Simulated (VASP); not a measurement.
Runs of VASP 6.6.1 on CuO (rocksalt type). The structure is that of space group Fm-3m (No. 225), or close to it. The cells are those of the table. 

| task | cell | k mesh | cutoff (eV) | smearing | k mesh for the DOS | occupations for the DOS | gap on the mesh (eV) | pressure (GPa) |
| --- | --- | --- | --- | --- | --- | --- | --- | --- |
| electric field gradients | a = 3.002 Å, angles 60.0°, 2 atoms | 24 × 24 × 24 | 520 | fermi-dirac 0.08 eV | - | - | none | 0.3 |
| electric field gradients | a = 2.951 Å, angles 60.0°, 2 atoms | 16 × 16 × 16 | 520 | fermi-dirac 0.08 eV | - | - | none | 10.6 |
| single point | a = 2.976 Å, angles 60.0°, 2 atoms | 16 × 16 × 16 | 520 | methfessel-paxton 0.05 eV | - | - | none | 4.9 |
| electric field gradients | a = 2.976 Å, angles 60.0°, 2 atoms | 16 × 16 × 16 | 520 | fermi-dirac 0.08 eV | - | - | none | (a) |
| single point | a = 2.951 Å, angles 60.0°, 2 atoms | 16 × 16 × 16 | 520 | fermi-dirac 0.08 eV | - | - | none | 10.6 |
| electric field gradients | a = 3.002 Å, angles 60.0°, 2 atoms | 16 × 16 × 16 | 520 | fermi-dirac 0.08 eV | - | - | none | 0.3 |
| relaxation of cell and atoms | relaxed from a = 3.157 Å, angles 60.0°, 2 atoms | 16 × 16 × 16 | 600 | fermi-dirac 0.08 eV | - | - | none | 0.0 |

Alike in all rows: level PBE; potentials or basis VASP PAW PBE potentials, release 64 (Cu, O); no spin polarisation.

Estimate the missing entries.

(a) 5.1.

Caveats: an odd number of electrons without spin polarisation forces a metal; a magnetic or distorted state may lie lower; semilocal functionals often make such compounds metallic where correlation or magnetic order opens a gap, which also shifts bond lengths.

A gap of «none» marks levels without a gap at the run's occupations.

Time and hardware: 7 timed runs behind this (inputs of 2 atoms) took 58 to 88 s of wall time each (median 69 s), on one MPI rank of AMD EPYC 9R45 (Zen 5) or Intel Xeon 8259CL. Among them: PBE single point (2 runs), 58 to 69 s each; PBE cell relaxation, 88 s. Launch command: `mpirun -np 1 vasp_std > vasp.out`. The times give a sense of scale, and aren't a controlled comparison. The hosts were shared, so the times are rough.
